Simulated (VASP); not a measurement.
# Au3ClO (Pm-3m) in VASP: single point with PBE

Aim: the single point of Au3ClO with PBE.

Program: VASP 6.6.1. These are calculated values, not measurements. Logs are shortened: lines on timing, memory, paths and dates and some standing lists are left out, and cuts for length are marked.

### Step 1. The cell of the first run

Symmetry: Pm-3m, No. 221, cubic system. Conventional cell: a = 4.555 Å, b = 4.555 Å, c = 4.555 Å, α = 90.00°, β = 90.00°, γ = 90.00°. Au (site symmetry 4/mmm) has 2 O at 2.28 Å within 3.0 Å. Within 4.2 Å of Cl (site symmetry m-3m) lie 12 Au at 3.22 Å and 8 O at 3.94 Å. O (site symmetry m-3m) has 6 Au at 2.28 Å within 3.0 Å.

### Step 2. Single point, PBE

Input file INCAR:

```
SYSTEM = Au3ClO
ALGO     = Normal         ! electronic algorithm
EDIFF    = 1E-6           ! SCF threshold, eV
ENCUT    = 600            ! plane-wave cutoff, eV
GGA      = PE             ! functional
GGA_COMPAT= .FALSE.      
ISIF     = 2              ! what is computed and relaxed
ISMEAR   = -1             ! smearing method
LASPH    = .TRUE.         ! aspherical terms in the spheres
LCHARG   = .FALSE.        ! write CHGCAR
LREAL    = .FALSE.        ! projectors in reciprocal space
LWAVE    = .FALSE.        ! write WAVECAR
NBANDS   = 31             ! bands
NELM     = 120            ! most SCF steps
PREC     = Accurate       ! precision mode
SIGMA    = 0.15           ! smearing width, eV
```

Input file KPOINTS:

```
k-points
0
G
  8 8 8
  0 0 0
```

Input file POSCAR:

```
Au3ClO
1.0
    4.5549719014      0.0000000000      0.0000000000
    0.0000000000      4.5549719014      0.0000000000
    0.0000000000      0.0000000000      4.5549719014
Au Cl O
3 1 1
Direct
    0.0000000000      0.5000000000      0.5000000000
    0.5000000000      0.0000000000      0.5000000000
    0.5000000000      0.5000000000      0.0000000000
    0.0000000000      0.0000000000      0.0000000000
    0.5000000000      0.5000000000      0.5000000000
```

Potentials or basis: VASP PAW PBE potentials, release 64 (Au, Cl, O).

Started as:

```sh
$ cat potpaw_PBE.64/Au/POTCAR potpaw_PBE.64/Cl/POTCAR potpaw_PBE.64/O/POTCAR > POTCAR
$ mpirun -np 1 vasp_std > vasp.out
```

OUTCAR:

```text
SYSTEM = Au3ClO
   EDIFF = 1E-6
   ENCUT = 600
   GGA = PE
   ISIF = 2
   ISMEAR = -1
   LASPH = .TRUE.
   LREAL = .FALSE.
   NELM = 120
   PREC = Accurate

 ion  position               nearest neighbor table
   1  0.000  0.500  0.500-   5 2.28   5 2.28   2 3.22   3 3.22   2 3.22   2 3.22   3 3.22   3 3.22
                             3 3.22   2 3.22
   2  0.500  0.000  0.500-   5 2.28   5 2.28   1 3.22   3 3.22   1 3.22   3 3.22   3 3.22   3 3.22
                             1 3.22   1 3.22
   3  0.500  0.500  0.000-   5 2.28   5 2.28   1 3.22   1 3.22   2 3.22   2 3.22   2 3.22   2 3.22
                             1 3.22   1 3.22
   4  0.000  0.000  0.000-
   5  0.500  0.500  0.500-   1 2.28   2 2.28   3 2.28   3 2.28   2 2.28   1 2.28

  LATTYP: Found a simple cubic cell.
 ALAT       =     4.5549719014

  Lattice vectors:

 A1 = (   4.5549719014,   0.0000000000,   0.0000000000)
 A2 = (   0.0000000000,   4.5549719014,   0.0000000000)
 A3 = (   0.0000000000,   0.0000000000,   4.5549719014)

Analysis of symmetry for initial positions (statically):
=====================================================================
 Subroutine PRICEL returns:
 Original cell was already a primitive cell.

 Routine SETGRP: Setting up the symmetry group for a
 simple cubic supercell.

 Subroutine GETGRP returns: Found 48 space group operations
 (whereof 48 operations were pure point group operations)
 out of a pool of 48 trial point group operations.

The static configuration has the point symmetry O_h .

Analysis of symmetry for dynamics (positions and initial velocities):
=====================================================================
 Subroutine PRICEL returns:
 Original cell was already a primitive cell.

 Routine SETGRP: Setting up the symmetry group for a
 simple cubic supercell.

 Subroutine GETGRP returns: Found 48 space group operations
 (whereof 48 operations were pure point group operations)
 out of a pool of 48 trial point group operations.

The dynamic configuration has the point symmetry O_h .

 Subroutine INISYM returns: Found 48 space group operations
 (whereof 48 operations are pure point group operations),
 and found     1 'primitive' translations

----------------------------------------------------------------------------------------

                                     Primitive cell

  volume of cell :      94.5055

  direct lattice vectors                    reciprocal lattice vectors
     4.554971901  0.000000000  0.000000000     0.219540322  0.000000000  0.000000000
     0.000000000  4.554971901  0.000000000     0.000000000  0.219540322  0.000000000
     0.000000000  0.000000000  4.554971901     0.000000000  0.000000000  0.219540322

  length of vectors
     4.554971901  4.554971901  4.554971901     0.219540322  0.219540322  0.219540322

  position of ions in fractional coordinates (direct lattice)
     0.000000000  0.500000000  0.500000000
     0.500000000  0.000000000  0.500000000
     0.500000000  0.500000000  0.000000000
     0.000000000  0.000000000  0.000000000
     0.500000000  0.500000000  0.500000000

  ion indices of the primitive-cell ions
   primitive index   ion index
                 1           1
                 2           2
                 3           3
                 4           4
                 5           5

----------------------------------------------------------------------------------------

 KPOINTS: k-points

Automatic generation of k-mesh.
 Grid dimensions read from file:
 generate k-points for:    8    8    8

 Generating k-lattice:

  Cartesian coordinates                     Fractional coordinates (reciprocal lattice)
     0.027442540  0.000000000  0.000000000     0.125000000  0.000000000  0.000000000
     0.000000000  0.027442540  0.000000000     0.000000000  0.125000000  0.000000000
     0.000000000  0.000000000  0.027442540     0.000000000  0.000000000  0.125000000

  Length of vectors
     0.027442540  0.027442540  0.027442540

  Shift w.r.t. Gamma in fractional coordinates (k-lattice)
     0.000000000  0.000000000  0.000000000

 Subroutine IBZKPT returns following result:
 ===========================================

 Found     35 irreducible k-points:

 Following reciprocal coordinates:
            Coordinates               Weight
  0.000000  0.000000  0.000000      1.000000
  0.125000  0.000000  0.000000      6.000000
  0.250000  0.000000  0.000000      6.000000
  0.375000  0.000000  0.000000      6.000000
  0.500000  0.000000  0.000000      3.000000
  0.125000  0.125000  0.000000     12.000000
[... 16 lines left out ...]
  0.375000  0.375000  0.125000     24.000000
  0.500000  0.375000  0.125000     24.000000
 [... further k-points ...]
   k-points           NKPTS =     35   k-points in BZ     NKDIM =     35   number of bands    NBANDS=     31
   number of dos      NEDOS =    301   number of ions     NIONS =      5
   total plane-waves  NPLWV =  46656
   dimension x,y,z NGX =    36 NGY =   36 NGZ =   36
   dimension x,y,z NGXF=    72 NGYF=   72 NGZF=   72
   ions per type =               3   1   1
   NGX,Y,Z   is equivalent  to a cutoff of  13.14, 13.14, 13.14 a.u.
   NGXF,Y,Z  is equivalent  to a cutoff of  26.28, 26.28, 26.28 a.u.
 SYSTEM =  Au3ClO
   PREC   = accura    normal or accurate (medium, high low for compatibility)
   ISTART =      0    job   : 0-new  1-cont  2-samecut
   ICHARG =      2    charge: 1-file 2-atom 10-const
   ISPIN  =      1    spin polarized calculation?
   LNONCOLLINEAR =      F non collinear calculations
   LSORBIT =      F    spin-orbit coupling
   LASPH  =      T    aspherical Exc in radial PAW
   ENCUT  =  600.0 eV  44.10 Ry    6.64 a.u.   9.10  9.10  9.10*2*pi/ulx,y,z
   NELM   =    120;   NELMIN=  2; NELMDL= -5     # of ELM steps
   EDIFF  = 0.1E-05   stopping-criterion for ELM
   LREAL  =      F    real-space projection
   EDIFFG = 0.1E-04   stopping-criterion for IOM
   NSW    =      0    number of steps for IOM
   IBRION =     -1    ionic relax: 0-MD 1-quasi-New 2-CG
   NFREE  =      0    steps in history (QN), initial steepest desc. (CG)
   ISIF   =      2    stress and relaxation
   ISYM   =      2    0-nonsym 1-usesym 2-fastsym
   POTIM  = 0.5000    time-step for ionic-motion
   TEBEG  =    0.0;   TEEND  =   0.0 temperature during run
   PSTRESS=    0.0 pullay stress
   NELECT =      46.0000    total number of electrons
   NUPDOWN=      -1.0000    fix difference up-down
   EMIN   =  10.00;   EMAX   =-10.00  energy-range for DOS
   EFERMI =   0.00;   METHOD = LEGACY
   ISMEAR =    -1;   SIGMA  =   0.15  broadening in eV -4-tet -1-fermi 0-gaus
   EFERMI_NEDOS =   21; number of points for ismear=-14 and -15
   IALGO  =     38    algorithm
   IMIX   =      4    mixing-type and parameters
     AMIX     =   0.40;   BMIX     =  1.00
     AMIX_MAG =   1.60;   BMIX_MAG =  1.00
  volume/ion in A,a.u.               =      18.90       127.55
  Fermi-wavevector in a.u.,A,eV,Ry     =   1.287780  2.433552 22.563600  1.658378
  Thomas-Fermi vector in A             =   2.419774
   LORBIT       =      0    0 simple, 1 ext, 2 COOP (PROOUT), +10 PAW based schemes
   GGA     = PE    functional components
   LHFCALC =     F    Hartree Fock is set to
   AEXX    =    0.0000 exact exchange contribution
   IVDW    =     0    specifies the selected vdW correction
   LEPSILON=     F    determine dielectric tensor
   LRPA    =     F    only Hartree local field effects (RPA)
 non-spin polarized calculation
  energy-cutoff  :      600.00
  volume of cell :       94.51
 maximum number of plane-waves:      3184
   NGX = 19   NGY = 19   NGZ = 19

 number of electron      46.0000017 magnetization

 Free energy of the ion-electron system (eV)
  ---------------------------------------------------
  ext. energy  EPLUGINS =         0.00000000
  ---------------------------------------------------
  free energy    TOTEN  =       -14.22660428 eV

  energy without entropy =      -14.02212205  energy(sigma->0) =      -14.12436317

 E-fermi :   4.7745     XC(G=0): -10.8075

 val. band max:        4.7653223947   @ k =   0.5000   0.5000   0.0000
 cond. band min:       4.7789244024   @ k =   0.2500   0.1250   0.1250
 fundamental gap:      0.0136020077
 Fermi energy:         4.7745071343

 k-point     1 :       0.0000    0.0000    0.0000
  band No.  band energies     occupation
      1     -14.4074      2.00000
      2      -9.7449      2.00000
      3       0.1368      2.00000
      4       0.1368      2.00000
      5       0.1368      2.00000
      6       0.8570      2.00000
[... 23 lines left out ...]
     30      14.4945      0.00000
     31      14.4945      0.00000

 k-point     2 :       0.1250    0.0000    0.0000
  band No.  band energies     occupation
      1     -14.3856      2.00000
      2      -9.7355      2.00000
      3      -0.3030      2.00000
      4       0.0298      2.00000
      5       0.0298      2.00000
      6       0.8609      2.00000
[... 23 lines left out ...]
     30      13.5716      0.00000
     31      14.1365      0.00000

 k-point     3 :       0.2500    0.0000    0.0000
  band No.  band energies     occupation
      1     -14.3321      2.00000
      2      -9.7126      2.00000
      3      -1.0672      2.00000
      4      -0.1578      2.00000
      5      -0.1578      2.00000
      6       0.2769      2.00000
[... 23 lines left out ...]
     30      12.3537      0.00000
     31      13.7121      0.00000

 k-point     4 :       0.3750    0.0000    0.0000
  band No.  band energies     occupation
      1     -14.2773      2.00000
      2      -9.6895      2.00000
      3      -1.6459      2.00000
      4      -0.2994      2.00000
      5      -0.2994      2.00000
      6      -0.1157      2.00000
[... 635 lines left out ...]
     30      13.1714      0.00000
     31      14.6036      0.00000

 k-point    23 :       0.3750    0.3750    0.1250
  band No.  band energies     occupation
      1     -14.1248      2.00000
      2      -9.6470      2.00000
      3      -1.9896      2.00000
      4      -1.9865      2.00000
      5      -0.9898      2.00000
      6       0.3987      2.00000
[... 23 lines left out ...]
     30      13.5553      0.00000
     31      15.0075      0.00000

 k-point    24 :       0.5000    0.3750    0.1250
  band No.  band energies     occupation
      1     -14.1016      2.00000
      2      -9.6408      2.00000
      3      -2.1844      2.00000
      4      -2.0315      2.00000
      5      -1.0292      2.00000
      6       0.4836      2.00000
[... 23 lines left out ...]
     30      13.6791      0.00000
     31      14.9185      0.00000

 [... further k-points ...]

------------------------ aborting loop because EDIFF is reached ----------------------------------------

  FORCE on cell =-STRESS in cart. coord.  units (eV):
  Direction    XX          YY          ZZ          XY          YZ          ZX
  --------------------------------------------------------------------------------------
  -------------------------------------------------------------------------------------
  Total       -0.0643803     -0.0643803     -0.0643803      0.0000000      0.0000000     -0.0000000
  in kB       -1.0914571     -1.0914571     -1.0914571      0.0000000      0.0000000     -0.0000000
  external PRESSURE =      -1.0914571 kB  Pullay stress =       0.0000000 kB

 VOLUME and BASIS-vectors are now :
 -----------------------------------------------------------------------------
  energy-cutoff  :      600.00
  volume of cell :       94.51
      direct lattice vectors                 reciprocal lattice vectors
     4.554971901  0.000000000  0.000000000     0.219540322  0.000000000  0.000000000
     0.000000000  4.554971901  0.000000000     0.000000000  0.219540322  0.000000000
     0.000000000  0.000000000  4.554971901     0.000000000  0.000000000  0.219540322

 POSITION                                       TOTAL-FORCE (eV/Angst)
 -----------------------------------------------------------------------------------
      0.00000      2.27749      2.27749         0.000000      0.000000      0.000000
      2.27749      0.00000      2.27749         0.000000      0.000000      0.000000
      2.27749      2.27749      0.00000         0.000000      0.000000      0.000000
      0.00000      0.00000      0.00000         0.000000      0.000000      0.000000
      2.27749      2.27749      2.27749         0.000000      0.000000      0.000000
 -----------------------------------------------------------------------------------
    total drift:                                0.000000      0.000000      0.000000

  FREE ENERGIE OF THE ION-ELECTRON SYSTEM (eV)
  ---------------------------------------------------
  free  energy   TOTEN  =       -14.2266042832 eV

  energy  without entropy=      -14.0221220519  energy(sigma->0) =      -14.12436317
```

It took 94 s on 1 thread of Intel Xeon 8481C, shared host; peak memory 0.28 GiB.

Results:

```
Free energy            : -14.2266 eV
Pressure               : -0.1 GPa
Band gap on the k mesh : zero (bands 23 and 24 overlap by 1.33 eV)
```

Caveat: spin-orbit coupling is left out, which moves the levels of the heavy elements.
